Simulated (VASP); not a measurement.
# CuAs (P6_3/mmc) in VASP: single point with LDA

Aim: the single point of CuAs with LDA.

All numbers are computed with VASP 6.6.1; they aren't measurements. Logs are shortened: lines on timing, memory, paths and dates and some standing lists are left out, and cuts for length are marked.

## Step 1: The cell of the first run

The structure is hexagonal, space group P6_3/mmc (No. 194). Conventional cell: a = 3.515 Å, b = 3.515 Å, c = 5.247 Å, α = 90.00°, β = 90.00°, γ = 120.00°. Within 3.2 Å of Cu (site symmetry -3m) lie 6 As at 2.42 Å and 2 Cu at 2.62 Å. Within 3.6 Å of As (site symmetry -6m2) lie 6 Cu at 2.42 Å and 12 As at 3.32 to 3.52 Å.

## Step 2: Single point, LDA

INCAR reads:

```
SYSTEM = CuAs
PREC = Accurate
ENCUT = 600
EDIFF = 1E-6
ISMEAR = 0
SIGMA = 0.15
LREAL = .False.
LASPH = .True.
NELM = 120
ALGO = Normal
ISIF = 2
LWAVE = .False.
LCHARG = .False.
NBANDS = 24
GGA_COMPAT = .False.
```

KPOINTS reads:

```
Automatic mesh
0
Gamma
  12 12 8
  0 0 0
```

POSCAR reads:

```
CuAs
1.0
    3.5151000000      0.0000000000      0.0000000000
   -1.7575500000      3.0441658968      0.0000000000
    0.0000000000      0.0000000000      5.2467000000
Cu As
2 2
Direct
    0.0000000000      0.0000000000      0.5000000000
    0.0000000000      0.0000000000      0.0000000000
    0.6666666667      0.3333333333      0.7500000000
    0.3333333333      0.6666666667      0.2500000000
```

Potentials or basis: VASP PAW LDA potentials, release 64 (Cu, As).

Command:

```sh
$ cat potpaw_LDA.64/Cu/POTCAR potpaw_LDA.64/As/POTCAR > POTCAR
$ mpirun -np 1 vasp_std > vasp.out
```

OUTCAR:

```text
SYSTEM = CuAs
   PREC = Accurate
   ENCUT = 600
   EDIFF = 1E-6
   ISMEAR = 0
   LREAL = .False.
   LASPH = .True.
   NELM = 120
   ISIF = 2

 ion  position               nearest neighbor table
   1  0.000  0.000  0.500-   3 2.42   4 2.42   4 2.42   3 2.42   3 2.42   4 2.42   2 2.62   2 2.62

   2  0.000  0.000  0.000-   3 2.42   4 2.42   4 2.42   3 2.42   3 2.42   4 2.42   1 2.62   1 2.62

   3  0.667  0.333  0.750-   1 2.42   2 2.42   1 2.42   2 2.42   1 2.42   2 2.42
   4  0.333  0.667  0.250-   1 2.42   2 2.42   1 2.42   2 2.42   1 2.42   2 2.42

  LATTYP: Found a hexagonal cell.
 ALAT       =     3.5151000000
 C/A-ratio  =     1.4926175642

  Lattice vectors:

 A1 = (   3.5151000000,   0.0000000000,   0.0000000000)
 A2 = (  -1.7575500000,   3.0441658968,   0.0000000000)
 A3 = (   0.0000000000,   0.0000000000,   5.2467000000)

Analysis of symmetry for initial positions (statically):
=====================================================================
 Subroutine PRICEL returns:
 Original cell was already a primitive cell.

 Routine SETGRP: Setting up the symmetry group for a
 hexagonal supercell.

 Subroutine GETGRP returns: Found 24 space group operations
 (whereof 12 operations were pure point group operations)
 out of a pool of 24 trial point group operations.

The static configuration has the point symmetry D_3d.
 The point group associated with its full space group is D_6h.

Analysis of symmetry for dynamics (positions and initial velocities):
=====================================================================
 Subroutine PRICEL returns:
 Original cell was already a primitive cell.

 Routine SETGRP: Setting up the symmetry group for a
 hexagonal supercell.

 Subroutine GETGRP returns: Found 24 space group operations
 (whereof 12 operations were pure point group operations)
 out of a pool of 24 trial point group operations.

The dynamic configuration has the point symmetry D_3d.
 The point group associated with its full space group is D_6h.

 Subroutine INISYM returns: Found 24 space group operations
 (whereof 12 operations are pure point group operations),
 and found     1 'primitive' translations

----------------------------------------------------------------------------------------

                                     Primitive cell

  volume of cell :      56.1426

  direct lattice vectors                    reciprocal lattice vectors
     3.515100000  0.000000000  0.000000000     0.284486928  0.164248604  0.000000000
    -1.757550000  3.044165897  0.000000000     0.000000000  0.328497209  0.000000000
     0.000000000  0.000000000  5.246700000     0.000000000  0.000000000  0.190595994

  length of vectors
     3.515100000  3.515100000  5.246700000     0.328497209  0.328497209  0.190595994

  position of ions in fractional coordinates (direct lattice)
     0.000000000  0.000000000  0.500000000
     0.000000000  0.000000000  0.000000000
     0.666666667  0.333333333  0.750000000
     0.333333333  0.666666667  0.250000000

  ion indices of the primitive-cell ions
   primitive index   ion index
                 1           1
                 2           2
                 3           3
                 4           4

----------------------------------------------------------------------------------------

 KPOINTS: Automatic mesh

Automatic generation of k-mesh.
 Grid dimensions read from file:
 generate k-points for:   12   12    8

 Generating k-lattice:

  Cartesian coordinates                     Fractional coordinates (reciprocal lattice)
     0.023707244  0.013687384  0.000000000     0.083333333 -0.000000000  0.000000000
     0.000000000  0.027374767  0.000000000     0.000000000  0.083333333  0.000000000
     0.000000000  0.000000000  0.023824499     0.000000000  0.000000000  0.125000000

  Length of vectors
     0.027374767  0.027374767  0.023824499

  Shift w.r.t. Gamma in fractional coordinates (k-lattice)
     0.000000000  0.000000000  0.000000000

 Subroutine IBZKPT returns following result:
 ===========================================

 Found     95 irreducible k-points:

 Following reciprocal coordinates:
            Coordinates               Weight
  0.000000  0.000000  0.000000      1.000000
  0.083333  0.000000  0.000000      6.000000
  0.166667  0.000000  0.000000      6.000000
  0.250000  0.000000  0.000000      6.000000
  0.333333  0.000000  0.000000      6.000000
  0.416667 -0.000000  0.000000      6.000000
[... 16 lines left out ...]
  0.250000  0.000000  0.125000     12.000000
  0.333333  0.000000  0.125000     12.000000
 [... further k-points ...]
   k-points           NKPTS =     95   k-points in BZ     NKDIM =     95   number of bands    NBANDS=     24
   number of dos      NEDOS =    301   number of ions     NIONS =      4
   total plane-waves  NPLWV =  32928
   dimension x,y,z NGX =    28 NGY =   28 NGZ =   42
   dimension x,y,z NGXF=    56 NGYF=   56 NGZF=   84
   ions per type =               2   2
   NGX,Y,Z   is equivalent  to a cutoff of  13.24, 13.24, 13.31 a.u.
   NGXF,Y,Z  is equivalent  to a cutoff of  26.49, 26.49, 26.62 a.u.
 SYSTEM =  CuAs
   PREC   = accura    normal or accurate (medium, high low for compatibility)
   ISTART =      0    job   : 0-new  1-cont  2-samecut
   ICHARG =      2    charge: 1-file 2-atom 10-const
   ISPIN  =      1    spin polarized calculation?
   LNONCOLLINEAR =      F non collinear calculations
   LSORBIT =      F    spin-orbit coupling
   LASPH  =      T    aspherical Exc in radial PAW
   ENCUT  =  600.0 eV  44.10 Ry    6.64 a.u.   7.02  7.02 10.48*2*pi/ulx,y,z
   NELM   =    120;   NELMIN=  2; NELMDL= -5     # of ELM steps
   EDIFF  = 0.1E-05   stopping-criterion for ELM
   LREAL  =      F    real-space projection
   EDIFFG = 0.1E-04   stopping-criterion for IOM
   NSW    =      0    number of steps for IOM
   IBRION =     -1    ionic relax: 0-MD 1-quasi-New 2-CG
   NFREE  =      0    steps in history (QN), initial steepest desc. (CG)
   ISIF   =      2    stress and relaxation
   ISYM   =      2    0-nonsym 1-usesym 2-fastsym
   POTIM  = 0.5000    time-step for ionic-motion
   TEBEG  =    0.0;   TEEND  =   0.0 temperature during run
   PSTRESS=    0.0 pullay stress
   NELECT =      32.0000    total number of electrons
   NUPDOWN=      -1.0000    fix difference up-down
   EMIN   =  10.00;   EMAX   =-10.00  energy-range for DOS
   EFERMI =   0.00;   METHOD = LEGACY
   ISMEAR =     0;   SIGMA  =   0.15  broadening in eV -4-tet -1-fermi 0-gaus
   EFERMI_NEDOS =   21; number of points for ismear=-14 and -15
   IALGO  =     38    algorithm
   IMIX   =      4    mixing-type and parameters
     AMIX     =   0.40;   BMIX     =  1.00
     AMIX_MAG =   1.60;   BMIX_MAG =  1.00
  volume/ion in A,a.u.               =      14.04        94.72
  Fermi-wavevector in a.u.,A,eV,Ry     =   1.357357  2.565033 25.067618  1.842418
  Thomas-Fermi vector in A             =   2.484282
   LORBIT       =      0    0 simple, 1 ext, 2 COOP (PROOUT), +10 PAW based schemes
   GGA     = CA    functional components
   LHFCALC =     F    Hartree Fock is set to
   AEXX    =    0.0000 exact exchange contribution
   IVDW    =     0    specifies the selected vdW correction
   LEPSILON=     F    determine dielectric tensor
   LRPA    =     F    only Hartree local field effects (RPA)
 non-spin polarized calculation
 Gauss-broadening in eV      SIGMA  =   0.15
  energy-cutoff  :      600.00
  volume of cell :       56.14
 maximum number of plane-waves:      1890
 NGX is ok and might be reduce to    28

 number of electron      32.0000024 magnetization

 Free energy of the ion-electron system (eV)
  ---------------------------------------------------
  ext. energy  EPLUGINS =         0.00000000
  ---------------------------------------------------
  free energy    TOTEN  =       -19.70129070 eV

  energy without entropy =      -19.68161528  energy(sigma->0) =      -19.69145299

 E-fermi :   8.1699     XC(G=0): -12.0978

 val. band max:        8.1644786182   @ k =   0.1667   0.0000   0.2500
 cond. band min:       8.1932959456   @ k =   0.0833   0.0833   0.3750
 fundamental gap:      0.0288173274
 Fermi energy:         8.1699195059

 k-point     1 :       0.0000    0.0000    0.0000
  band No.  band energies     occupation
      1      -6.5491      2.00000
      2      -3.0178      2.00000
      3       0.4476      2.00000
      4       2.7516      2.00000
      5       2.7516      2.00000
      6       3.2095      2.00000
[... 16 lines left out ...]
     23      17.7395      0.00000
     24      17.7395      0.00000

 k-point     2 :       0.0833    0.0000    0.0000
  band No.  band energies     occupation
      1      -6.4483      2.00000
      2      -2.9869      2.00000
      3       0.5593      2.00000
      4       2.7521      2.00000
      5       2.7667      2.00000
      6       3.1959      2.00000
[... 16 lines left out ...]
     23      16.5808      0.00000
     24      17.0752      0.00000

 k-point     3 :       0.1667    0.0000    0.0000
  band No.  band energies     occupation
      1      -6.1494      2.00000
      2      -2.9073      2.00000
      3       0.8888      2.00000
      4       2.7422      2.00000
      5       2.8019      2.00000
      6       3.1190      2.00000
[... 16 lines left out ...]
     23      16.0698      0.00000
     24      16.3131      0.00000

 k-point     4 :       0.2500    0.0000    0.0000
  band No.  band energies     occupation
      1      -5.6661      2.00000
      2      -2.8213      2.00000
      3       1.4147      2.00000
      4       2.5040      2.00000
      5       2.8286      2.00000
      6       2.9468      2.00000
[... 16 lines left out ...]
     23      17.1210      0.00000
     24      17.7045      0.00000

 k-point     5 :       0.3333    0.0000    0.0000
  band No.  band energies     occupation
      1      -5.0281      2.00000
      2      -2.8126      2.00000
      3       1.6842      2.00000
      4       2.0742      2.00000
      5       2.8239      2.00000
      6       2.9873      2.00000
[... 451 lines left out ...]
 k-point    22 :       0.1667    0.0000    0.1250
  band No.  band energies     occupation
      1      -6.0743      2.00000
      2      -3.1629      2.00000
      3       1.1648      2.00000
      4       2.8176      2.00000
      5       2.8387      2.00000
      6       3.1550      2.00000
[... 16 lines left out ...]
     23      16.5292      0.00000
     24      16.6787      0.00000

 k-point    23 :       0.2500    0.0000    0.1250
  band No.  band energies     occupation
      1      -5.5947      2.00000
      2      -3.0123      2.00000
      3       1.5017      2.00000
      4       2.5983      2.00000
      5       2.8631      2.00000
      6       3.0204      2.00000
[... 16 lines left out ...]
     23      17.0816      0.00000
     24      17.7983      0.00000

 k-point    24 :       0.3333    0.0000    0.1250
  band No.  band energies     occupation
      1      -4.9639      2.00000
      2      -2.9255      2.00000
      3       1.5449      2.00000
      4       2.1086      2.00000
      5       2.8568      2.00000
      6       3.1702      2.00000
[... 16 lines left out ...]
     23      17.9949      0.00000
     24      18.8539      0.00000

 [... further k-points ...]
[... 5 lines left out ...]
  --------------------------------------------------------------------------------------
  -------------------------------------------------------------------------------------
  Total        5.7164107      5.7164107      0.9425035      0.0000000      0.0000000      0.0000000
  in kB      163.1329797    163.1329797     26.8968433      0.0000000      0.0000000      0.0000000
  external PRESSURE =     117.7209342 kB  Pullay stress =       0.0000000 kB

 VOLUME and BASIS-vectors are now :
 -----------------------------------------------------------------------------
  energy-cutoff  :      600.00
  volume of cell :       56.14
      direct lattice vectors                 reciprocal lattice vectors
     3.515100000  0.000000000  0.000000000     0.284486928  0.164248604  0.000000000
    -1.757550000  3.044165897  0.000000000     0.000000000  0.328497209  0.000000000
     0.000000000  0.000000000  5.246700000     0.000000000  0.000000000  0.190595994

 POSITION                                       TOTAL-FORCE (eV/Angst)
 -----------------------------------------------------------------------------------
      0.00000      0.00000      2.62335         0.000000      0.000000      0.000000
      0.00000      0.00000      0.00000        -0.000000      0.000000      0.000000
      1.75755      1.01472      3.93502        -0.000000      0.000000      0.000000
     -0.00000      2.02944      1.31167         0.000000     -0.000000     -0.000000
 -----------------------------------------------------------------------------------
    total drift:                               -0.000000      0.000000      0.000000

  FREE ENERGIE OF THE ION-ELECTRON SYSTEM (eV)
  ---------------------------------------------------
  free  energy   TOTEN  =       -19.7012906957 eV

  energy  without entropy=      -19.6816152751  energy(sigma->0) =      -19.69145299
```

It took 100 s on 1 thread of AMD EPYC 7R43 (Zen 3), shared host; peak memory 0.22 GiB.

What came out:

| Property | Result |
| --- | --- |
| Free energy | -19.7013 eV |
| Pressure | 11.8 GPa |
| Band gap on the k mesh | zero (bands 16 and 17 overlap by 3.09 eV) |

Caveat: the stress differs along the axes, from 3 to 16 GPa.

The gap in the log of VASP goes by the Fermi energy; the results here count the filled bands.